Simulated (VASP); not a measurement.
Input of a VASP 6.6.1 run:

INCAR

```
PREC     = Accurate       # precision mode
ENCUT    = 600            # plane-wave cutoff, eV
EDIFF    = 1E-6           # SCF threshold, eV
ISMEAR   = 0              # smearing method
SIGMA    = 0.05           # smearing width, eV
LREAL    = False          # projectors in reciprocal space
LASPH    = True           # aspherical terms in the spheres
NELM     = 120            # most SCF steps
ALGO     = Normal         # electronic algorithm
ISIF     = 2              # what is computed and relaxed
LWAVE    = False          # write WAVECAR
LCHARG   = False          # write CHGCAR
GGA      = PE             # functional
NBANDS   = 19             # bands
GGA_COMPAT= False
```

Contents of KPOINTS:

```
regular mesh
0
Gamma
  6 6 8
```

Contents of POSCAR:

```
CaF2
1.0
    3.7495730000      0.0281217975      0.0000000000
    0.0281217975      3.7495730000      0.0000000000
    0.0000000000      0.0000000000      3.0228940000
Ca F
1 2
Direct
    0.0000000000      0.0000000000      0.5000000000
    0.0000000000      0.5000000000      0.0000000000
    0.5000000000      0.0000000000      0.0000000000
```

Potentials or basis: VASP PAW PBE potentials, release 64 (Ca_sv, F).

Command:

```sh
$ cat potpaw_PBE.64/Ca_sv/POTCAR potpaw_PBE.64/F/POTCAR > POTCAR
$ mpirun -np 1 vasp_std > vasp.out
```

Predict the band gap on the k mesh.

5.14 eV (least direct gap 5.68 eV).

What does it give for the pressure?

-0.1 GPa.

Stress tensor (GPa, compression positive):
```
-0.08 -0.76  0.00
-0.76 -0.08  0.00
 0.00  0.00 -0.05
```

Caveat: the cell differs from its parent crystal (strain +0.0150 x Voigt [0, 0, 0, 0, 0, 1]). A k mesh can miss the band edges.

Timing: the PBE single point behind this (3 atoms in its input) took 47 s on one MPI rank of Intel Xeon 8259CL. The host was shared with other jobs, which can slow a run.
